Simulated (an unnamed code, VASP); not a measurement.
# Two plane-wave programs on Sr2Sb2O

```
Sr Sb O
1.0
     3.63011    0.00000    0.00000
    -1.81506    3.14377    0.00000
     0.00000    0.00000    8.63056
Sr Sb O
2 2 1
Direct
  0.33333 0.66667 0.90833
  0.66667 0.33333 0.09167
  0.66667 0.33333 0.66634
  0.33333 0.66667 0.33366
  0.00000 0.00000 0.00000
```

Alike in both runs: task relaxation of cell and atoms; functional PBE; dispersion D3(BJ); k mesh 6 × 6 × 2; occupations gaussian, width 0.1 eV; no spin polarisation.

|  | VASP | unnamed code |
| --- | --- | --- |
| version | VASP 6.6.1 | unnamed code |
| potentials or method | VASP PAW PBE potentials, release 64 (Sr_sv, Sb_d_GW, O), cutoff 600 eV | scalar-relativistic, plane waves, PAW |
| valence electrons in the cell | 56 | 56 |

VASP gave:

| Quantity | Value |
| --- | --- |
| gap on the k mesh at the Fermi level, each at its own relaxed structure (eV) | none |
| relaxed volume (Å³/atom) | 25.59 |
| relaxed cell length with the largest relative difference (Å) | 11.276 |

Question: Which values does the unnamed code return?

Answer: gap on the k mesh at the Fermi level, each at its own relaxed structure (eV): none; relaxed volume (Å³/atom): 25.72; relaxed cell length with the largest relative difference (Å): 9.392.

A gap of «none» marks a metal or a gap that the smearing closes. One of these differences is far larger than is usual between the two programs; its cause wasn't traced.

The k mesh is coarse, so the values compare programs but aren't converged. Spin-orbit coupling is off throughout. Noted on VASP's run: the volume moved by over 15 %.

Cost of the runs:

- unnamed code: 41 s of wall time on 1 thread of an Arm Neoverse V1, started by `dft run input.yaml --threads 1 --pin off --max-ram 2048MiB --backend cpu --events-out ev --progress --plain --runs-dir out`.

Each time is that of a single run on a shared host, so it is rough. The unnamed code's time covers its whole relaxation, of 11 steps. The unnamed code was a development build. These times show the scale of the cost.
